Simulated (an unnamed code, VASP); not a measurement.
# One calculation of C, two programs

INCAR

```
SYSTEM = C
PREC = Accurate ; ENCUT = 520
EDIFF = 1E-6 ; ISMEAR = 0
SIGMA = 0.03 ; LREAL = .FALSE.
LASPH = .TRUE. ; NELM = 100
ALGO = Normal ; ISIF = 2
LWAVE = .FALSE. ; LCHARG = .FALSE.
GGA = PS ; IVDW = 12
NBANDS = 11
```

KPOINTS

```
regular mesh
0
G
  18 18 18
  0 0 0
```

File POSCAR:

```
C
1.0
    0.0000000000      2.2011234363      3.4386281736
    1.2716603288      0.0000000000      3.4386281736
    1.2716603288      2.2011234363      0.0000000000
C
2
Direct
    0.1667066167      0.8332933833      0.1667066167
    0.8332933833      0.1667066167      0.8332933833
```

Input for the unnamed code:

```yaml
crystal:
  lattice:
    - [0.0, 2.2011234363, 3.4386281736]
    - [1.2716603288, 0.0, 3.4386281736]
    - [1.2716603288, 2.2011234363, 0.0]
  atoms:
    - { symbol: C, position: [0.1667066167, 0.8332933833, 0.1667066167] }
    - { symbol: C, position: [0.8332933833, 0.1667066167, 0.8332933833] }
basis:
  ecutwfc: 520.0
kpoints:
  mp_grid: { grid: [18, 18, 18] }
hamiltonian:
  xc: pbesol
  pseudopotentials: { kind: paw, paw: { folder: soft_1 } }
  dispersion: d3bj
scf:
  occupations: { method: gaussian, width: 0.03 }
output:
  forces: true
  stress: true
  eigenvalues: true
  write_density: true
  write_potential: true
  elf: true
  volumetric_format: npy
```

Change from the starting cell: volume 9.625 Å^3 an atom, stretch along c over the lengths across it, relative to the relaxed cell 1.0000.

Alike in both runs: task single point; functional PBEsol; dispersion D3(BJ); k mesh 18 × 18 × 18; occupations gaussian, width 0.03 eV; no spin polarisation.

|  | VASP | unnamed code |
| --- | --- | --- |
| version | VASP 6.6.1 | unnamed code |
| potentials or method | VASP PAW PBE potentials, release 64 (C) | scalar-relativistic, plane waves, PAW |
| plane-wave cutoff (eV) | 520 | 520 |
| valence electrons in the cell | 8 | 8 |

```csv
,VASP,unnamed code,unnamed code less VASP
gap on the k mesh at the Fermi level (eV),0.07,0.07,0.000
least direct gap on the mesh (eV),0.14,0.14,0.000
pressure (GPa),-24.3,-24.9,-0.58
"traceless stress, the component that is largest in VASP (GPa)",23.48,24.13,+0.659
rms of the force components (eV/Å),0.003,0.003,+0.0001
```

VASP's potentials were made for PBE, not for PBEsol, and the unnamed code warns of the same on its side. Atom by atom the forces differ by 0.000 eV/Å (rms over components).

Cost of the runs:

|  | unnamed code | VASP |
| --- | --- | --- |
| wall time | 27 s | not given |
| run on | 1 thread | 1 core |
| processor | Arm Neoverse N1 | Intel Xeon Platinum 8488C (Sapphire Rapids) |
| launch command | `dft run input.yaml --threads 1 --pin off --max-ram 2048MiB --backend cpu --events-out ev --progress --plain --runs-dir out` | `mpirun -np 1 vasp_std > vasp.out` |

Each run was timed once on a host shared with other jobs, which can slow it. A time includes anything else that the run computed. The unnamed code was a development build.
